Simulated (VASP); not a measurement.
Set up this calculation in VASP 6.6.1, as the native input.

```yaml
Task: single point
Functional: PBE
Potentials_or_basis: VASP PAW PBE potentials, release 64 (Ru_pv, Te)
Cutoff: 500 eV
k_mesh: 10 × 10 × 10
Occupations: methfessel-paxton, width 0.0612 eV
Spin: no spin polarisation
Dipole_correction: no
Further_INCAR_settings: ALGO = Normal; EDIFF = 1e-06; NBANDS = 17
```

The structure of TeRu lies in POSCAR:

```
TeRu
1.0
    0.0000000000      2.8673400000      2.8673400000
    2.8673400000      0.0000000000      2.8673400000
    2.8673400000      2.8673400000      0.0000000000
Ru Te
1 1
Direct
    0.0000000000      0.0000000000      0.0000000000
    0.5000000000      0.5000000000      0.5000000000
```

The input as run:

INCAR

```
SYSTEM = TeRu
  PREC = Accurate
  ENCUT = 500
  EDIFF = 1E-6
  ISMEAR = 1
  SIGMA = 0.0612
  LREAL = .FALSE.
  LASPH = .TRUE.
  NELM = 120
  ALGO = Normal
  ISIF = 2
  LWAVE = .FALSE.
  LCHARG = .TRUE.
  GGA = PE
  LELF = .TRUE.
  LVHAR = .TRUE.
  NBANDS = 17
  GGA_COMPAT = .FALSE.
```

KPOINTS

```
regular mesh
0
G
  10 10 10
  0 0 0
```

Potentials or basis: VASP PAW PBE potentials, release 64 (Ru_pv, Te).

Command:

```console
$ cat potpaw_PBE.64/Ru_pv/POTCAR potpaw_PBE.64/Te/POTCAR > POTCAR
$ mpirun -np 1 vasp_std > vasp.out
```

Results of the run:

```json
{"Pressure": "-13.4 GPa", "Band gap on the k mesh": "zero (bands 10 and 11 overlap by 0.62 eV)"}
```

Caveat: the cell stands under tension; spin-orbit coupling is left out, which moves the levels of the heavy elements.

Wall time 31 s on 1 thread of Intel Xeon 8481C, on a shared host, peak memory 0.19 GiB.
